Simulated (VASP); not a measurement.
# CdS (F-43m) in VASP: further runs

CdS is run at these levels: PBE; tasks: single point.

Everything below comes from runs of VASP 6.6.1. Logs are shortened: lines on timing, memory, paths and dates and some standing lists are left out, and cuts for length are marked.

## (1) The cell of the first run

The structure is cubic, space group F-43m (No. 216). Conventional cell: a = 5.886 Å, b = 5.886 Å, c = 5.886 Å, α = 90.00°, β = 90.00°, γ = 90.00°. Within 3.4 Å of Cd (site symmetry -43m) lie 4 S at 2.55 Å. Within 3.4 Å of S (site symmetry -43m) lie 4 Cd at 2.55 Å.

## (2) Single point, PBE

INCAR

```
  PREC = Accurate
  ENCUT = 500
  EDIFF = 1E-6
  ISMEAR = 0
  SIGMA = 0.1
  LREAL = False
  LASPH = True
  NELM = 120
  ALGO = Normal
  ISIF = 2
  LWAVE = False
  LCHARG = False
  GGA = PE
  NBANDS = 16
  GGA_COMPAT = False
```

KPOINTS

```
regular mesh
0
Gamma
  6 6 6
```

POSCAR

```
CdS
1.0
    0.0000000000      2.9429534600      2.9429534600
    2.9429534600      0.0000000000      2.9429534600
    2.9429534600      2.9429534600      0.0000000000
Cd S
1 1
Direct
    0.0000000000      0.0000000000      0.0000000000
    0.2500000000      0.2500000000      0.2500000000
```

Potentials or basis: VASP PAW PBE potentials, release 64 (Cd, S).

Run with:

```sh
cat potpaw_PBE.64/Cd/POTCAR potpaw_PBE.64/S/POTCAR > POTCAR
mpirun -np 1 vasp_std > vasp.out
```

OUTCAR:

```text
PREC = Accurate
   ENCUT = 500
   EDIFF = 1E-6
   ISMEAR = 0
   LREAL = False
   LASPH = True
   NELM = 120
   ISIF = 2
   GGA = PE

 ion  position               nearest neighbor table
   1  0.000  0.000  0.000-   2 2.55   2 2.55   2 2.55   2 2.55
   2  0.250  0.250  0.250-   1 2.55   1 2.55   1 2.55   1 2.55

  LATTYP: Found a face centered cubic cell.
 ALAT       =     5.8859069200

  Lattice vectors:

 A1 = (   0.0000000000,   2.9429534600,   2.9429534600)
 A2 = (   2.9429534600,   0.0000000000,   2.9429534600)
 A3 = (   2.9429534600,   2.9429534600,   0.0000000000)

Analysis of symmetry for initial positions (statically):
=====================================================================
 Subroutine PRICEL returns:
 Original cell was already a primitive cell.

 Routine SETGRP: Setting up the symmetry group for a
 face centered cubic supercell.

 Subroutine GETGRP returns: Found 24 space group operations
 (whereof 24 operations were pure point group operations)
 out of a pool of 48 trial point group operations.

The static configuration has the point symmetry T_d .

Analysis of symmetry for dynamics (positions and initial velocities):
=====================================================================
 Subroutine PRICEL returns:
 Original cell was already a primitive cell.

 Routine SETGRP: Setting up the symmetry group for a
 face centered cubic supercell.

 Subroutine GETGRP returns: Found 24 space group operations
 (whereof 24 operations were pure point group operations)
 out of a pool of 48 trial point group operations.

The dynamic configuration has the point symmetry T_d .

 Subroutine INISYM returns: Found 24 space group operations
 (whereof 24 operations are pure point group operations),
 and found     1 'primitive' translations

----------------------------------------------------------------------------------------

                                     Primitive cell

  volume of cell :      50.9777

  direct lattice vectors                    reciprocal lattice vectors
     0.000000000  2.942953460  2.942953460    -0.169897352  0.169897352  0.169897352
     2.942953460  0.000000000  2.942953460     0.169897352 -0.169897352  0.169897352
     2.942953460  2.942953460  0.000000000     0.169897352  0.169897352 -0.169897352

  length of vectors
     4.161964697  4.161964697  4.161964697     0.294270846  0.294270846  0.294270846

  position of ions in fractional coordinates (direct lattice)
     0.000000000  0.000000000  0.000000000
[... 68 lines left out ...]
   NELM   =    120;   NELMIN=  2; NELMDL= -5     # of ELM steps
   EDIFF  = 0.1E-05   stopping-criterion for ELM
   LREAL  =      F    real-space projection
   EDIFFG = 0.1E-04   stopping-criterion for IOM
   NSW    =      0    number of steps for IOM
   IBRION =     -1    ionic relax: 0-MD 1-quasi-New 2-CG
   NFREE  =      0    steps in history (QN), initial steepest desc. (CG)
   ISIF   =      2    stress and relaxation
   ISYM   =      2    0-nonsym 1-usesym 2-fastsym
   POTIM  = 0.5000    time-step for ionic-motion
   TEBEG  =    0.0;   TEEND  =   0.0 temperature during run
   PSTRESS=    0.0 pullay stress
   NELECT =      18.0000    total number of electrons
   NUPDOWN=      -1.0000    fix difference up-down
   EMIN   =  10.00;   EMAX   =-10.00  energy-range for DOS
   EFERMI =   0.00;   METHOD = LEGACY
   ISMEAR =     0;   SIGMA  =   0.10  broadening in eV -4-tet -1-fermi 0-gaus
   EFERMI_NEDOS =   21; number of points for ismear=-14 and -15
   IALGO  =     38    algorithm
   IMIX   =      4    mixing-type and parameters
     AMIX     =   0.40;   BMIX     =  1.00
     AMIX_MAG =   1.60;   BMIX_MAG =  1.00
  volume/ion in A,a.u.               =      25.49       172.01
  Fermi-wavevector in a.u.,A,eV,Ry     =   1.157104  2.186609 18.216690  1.338889
  Thomas-Fermi vector in A             =   2.293718
   LORBIT       =      0    0 simple, 1 ext, 2 COOP (PROOUT), +10 PAW based schemes
   GGA     = PE    functional components
   LHFCALC =     F    Hartree Fock is set to
   AEXX    =    0.0000 exact exchange contribution
   IVDW    =     0    specifies the selected vdW correction
   LEPSILON=     F    determine dielectric tensor
   LRPA    =     F    only Hartree local field effects (RPA)
 non-spin polarized calculation
 Gauss-broadening in eV      SIGMA  =   0.10
  energy-cutoff  :      500.00
  volume of cell :       50.98
 maximum number of plane-waves:      1308
   NGX = 15   NGY = 15   NGZ = 15

 number of electron      17.9999991 magnetization

 Free energy of the ion-electron system (eV)
  ---------------------------------------------------
  ext. energy  EPLUGINS =         0.00000000
  ---------------------------------------------------
  free energy    TOTEN  =        -6.13899817 eV

  energy without entropy =       -6.13899817  energy(sigma->0) =       -6.13899817

 E-fermi :   1.5210     XC(G=0):  -9.0225

 val. band max:        1.0882602960   @ k =   0.0000   0.0000   0.0000
 cond. band min:       2.1768725806   @ k =   0.0000   0.0000   0.0000
 fundamental gap:      1.0886122845
 Fermi energy:         1.5210230332

 k-point     1 :       0.0000    0.0000    0.0000
  band No.  band energies     occupation
      1     -11.1187      2.00000
      2      -6.5478      2.00000
      3      -6.5478      2.00000
      4      -6.5478      2.00000
      5      -6.1044      2.00000
      6      -6.1044      2.00000
[... 281 lines left out ...]
      3      -6.2958      2.00000
      4      -6.1754      2.00000
      5      -6.0650      2.00000
      6      -5.5560      2.00000
[... 8 lines left out ...]
     15      14.2064      0.00000
     16      14.3106      0.00000

------------------------ aborting loop because EDIFF is reached ----------------------------------------

  FORCE on cell =-STRESS in cart. coord.  units (eV):
  Direction    XX          YY          ZZ          XY          YZ          ZX
  --------------------------------------------------------------------------------------
  -------------------------------------------------------------------------------------
  Total        0.4701152      0.4701152      0.4701152      0.0000000      0.0000000      0.0000000
  in kB       14.7752456     14.7752456     14.7752456      0.0000000      0.0000000      0.0000000
  external PRESSURE =      14.7752456 kB  Pullay stress =       0.0000000 kB

 VOLUME and BASIS-vectors are now :
 -----------------------------------------------------------------------------
  energy-cutoff  :      500.00
  volume of cell :       50.98
      direct lattice vectors                 reciprocal lattice vectors
     0.000000000  2.942953460  2.942953460    -0.169897352  0.169897352  0.169897352
     2.942953460  0.000000000  2.942953460     0.169897352 -0.169897352  0.169897352
     2.942953460  2.942953460  0.000000000     0.169897352  0.169897352 -0.169897352

 POSITION                                       TOTAL-FORCE (eV/Angst)
 -----------------------------------------------------------------------------------
      0.00000      0.00000      0.00000        -0.000000      0.000000      0.000000
      1.47148      1.47148      1.47148         0.000000     -0.000000     -0.000000
 -----------------------------------------------------------------------------------
    total drift:                                0.000000      0.000000     -0.000000

  FREE ENERGIE OF THE ION-ELECTRON SYSTEM (eV)
  ---------------------------------------------------
  free  energy   TOTEN  =        -6.1389981690 eV

  energy  without entropy=       -6.1389981690  energy(sigma->0) =       -6.13899817
```

OSZICAR:

```text
N       E                     dE             d eps       ncg     rms          rms(c)
DAV:   1     0.105625478093E+03    0.10563E+03   -0.89049E+03   520   0.996E+02
DAV:   2    -0.267694206338E+01   -0.10830E+03   -0.10278E+03   624   0.252E+02
DAV:   3    -0.666387092460E+01   -0.39869E+01   -0.39795E+01   608   0.506E+01
DAV:   4    -0.668858841219E+01   -0.24717E-01   -0.24716E-01   640   0.392E+00
DAV:   5    -0.668891349525E+01   -0.32508E-03   -0.32508E-03   616   0.423E-01    0.765E+00
DAV:   6    -0.615712708212E+01    0.53179E+00   -0.85250E-01   768   0.114E+01    0.620E+00
DAV:   7    -0.613857074306E+01    0.18556E-01   -0.19170E-01   608   0.298E+00    0.307E+00
DAV:   8    -0.613885335285E+01   -0.28261E-03   -0.17342E-02   600   0.165E+00    0.290E-01
DAV:   9    -0.613878097809E+01    0.72375E-04   -0.20237E-03   624   0.651E-01    0.605E-02
DAV:  10    -0.613891923227E+01   -0.13825E-03   -0.24691E-04   608   0.152E-01    0.701E-02
DAV:  11    -0.613900569442E+01   -0.86462E-04   -0.13733E-04   640   0.919E-02    0.240E-02
DAV:  12    -0.613899718081E+01    0.85136E-05   -0.25028E-05   640   0.639E-02    0.964E-03
DAV:  13    -0.613899841252E+01   -0.12317E-05   -0.37998E-06   600   0.114E-02    0.835E-03
DAV:  14    -0.613899816899E+01    0.24353E-06   -0.24810E-07   504   0.314E-03
   1 F= -.61389982E+01 E0= -.61389982E+01  d E =-.576055E-11
```

Run time: 34 s. Hardware: 1 thread of Intel Xeon (Emerald Rapids), shared host; peak memory 0.16 GiB.

Results:

```
Free energy            : -6.1390 eV
Pressure               : 1.5 GPa
Band gap on the k mesh : 1.09 eV
```

## (3) Single point, PBE

This run uses another cell than the first one, of 26.02 Å³/atom.

INCAR

```
PREC = Accurate
ENCUT = 500
EDIFF = 1E-6
ISMEAR = 0
SIGMA = 0.02
LREAL = F
LASPH = T
NELM = 120
ALGO = Normal
ISIF = 2
LWAVE = F
LCHARG = F
GGA = PE
NBANDS = 16
GGA_COMPAT = F
```

KPOINTS

```
regular mesh
0
Gamma
  8 8 8
```

POSCAR

```
CdS
1.0
    0.0000000000      2.9633438422      2.9633438422
    2.9633438422      0.0000000000      2.9633438422
    2.9633438422      2.9633438422      0.0000000000
Cd S
1 1
Direct
    0.0000000000      0.0000000000      0.0000000000
    0.2500000000      0.2500000000      0.2500000000
```

Potentials or basis: VASP PAW PBE potentials, release 64 (Cd, S).

Run with:

```sh
cat potpaw_PBE.64/Cd/POTCAR potpaw_PBE.64/S/POTCAR > POTCAR
mpirun -np 1 vasp_std > vasp.out
```

Run time: 12 s. Hardware: 1 thread of Intel Xeon 8481C, shared host; peak memory 0.18 GiB.

Results (log left out):

```yaml
Free_energy: -6.1471 eV
Pressure: 0.3 GPa
Band_gap_on_the_k_mesh: 1.04 eV
```

Levels at points of the mesh, in eV from the valence-band top:
```tsv
k point	band 6	band 7	band 8	band 9	band 10	band 11	band 12	band 13
(0.00, 0.00, 0.00)	-7.15	0.00	0.00	0.00	1.04	6.55	6.55	6.55
(0.50, 0.00, 0.00)	-6.81	-4.12	-0.69	-0.69	2.94	7.01	7.01	7.33
(0.50, 0.50, 0.00)	-6.75	-3.75	-1.72	-1.72	3.63	4.28	9.04	10.49
```
